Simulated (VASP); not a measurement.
ZrAs:

```
CELL_PARAMETERS angstrom
2.94855 0.00000 0.00000
-1.47428 2.55352 0.00000
0.00000 0.00000 5.81008
ATOMIC_POSITIONS crystal
Zr 0.00000 0.00000 0.38863
As 0.00000 0.00000 0.98608
```

- Program: VASP 6.6.1
- Task: relaxation of cell and atoms
- Functional: revPBE
- Dispersion: D3(BJ)
- Potentials or basis: VASP PAW PBE potentials, release 64 (Zr_sv, As)
- Cutoff: 500 eV
- k mesh: 10 × 10 × 5
- Occupations: fermi-dirac, width 0.05 eV
- Spin: no spin polarisation

At the start: pressure 10.9 GPa; volume 21.87 Å³/atom.

Q: Where does the relaxation end?

A: Over 17 steps the energy falls by 628.2 meV/atom and the volume is 21.13 Å³/atom (-3.4 %); space group P6mm (No. 183, to 0.1 Å) before, P6/mmm (No. 191, to 0.1 Å).

Step by step:
```csv
step,energy change (eV),largest force (eV/Å),pressure (GPa),volume (Å³)
1,0.0000,5.0709,10.93,43.75
2,-0.0071,0.1111,-11.65,53.65
3,-0.5840,0.6077,-5.58,47.62
4,-0.5947,0.7973,-4.72,47.23
5,-0.5977,1.0245,-3.74,46.82
6,-0.8961,1.2707,-2.89,44.41
7,-0.7973,1.9264,17.73,37.86
8,-1.0482,1.5976,-0.05,42.61
9,-1.1924,0.9879,5.36,40.24
10,-1.1610,1.4920,3.82,41.37
11,-1.2317,0.0521,4.06,40.73
12,-1.2522,0.0710,-1.02,42.59
13,-1.2557,0.0437,0.33,42.04
14,-1.2557,0.0452,0.26,42.07
15,-1.2563,0.0172,0.03,42.22
16,-1.2563,0.0041,-0.08,42.29
17,-1.2563,0.0008,0.02,42.26
```

Final structure:
```
Zr As
1.0
     3.02663    0.00000    0.00000
    -1.51332    2.62114    0.00000
     0.00000    0.00000    5.32646
Zr As
1 1
Direct
  0.00000 0.00000 0.43735
  0.00000 0.00000 0.93736
```

Caveat: the PAW data sets were made with another functional, which shifts forces and pressure a little; an odd number of electrons without spin polarisation forces a metal; a magnetic or distorted state may lie lower.

The revPBE+D3(BJ) cell relaxation behind this (2 atoms in its input) needed 2 min (wall time) on one MPI rank of Intel Xeon 8481C. Launch command: `mpirun -np 1 vasp_std > vasp.out`. The host was shared, so the time is rough.
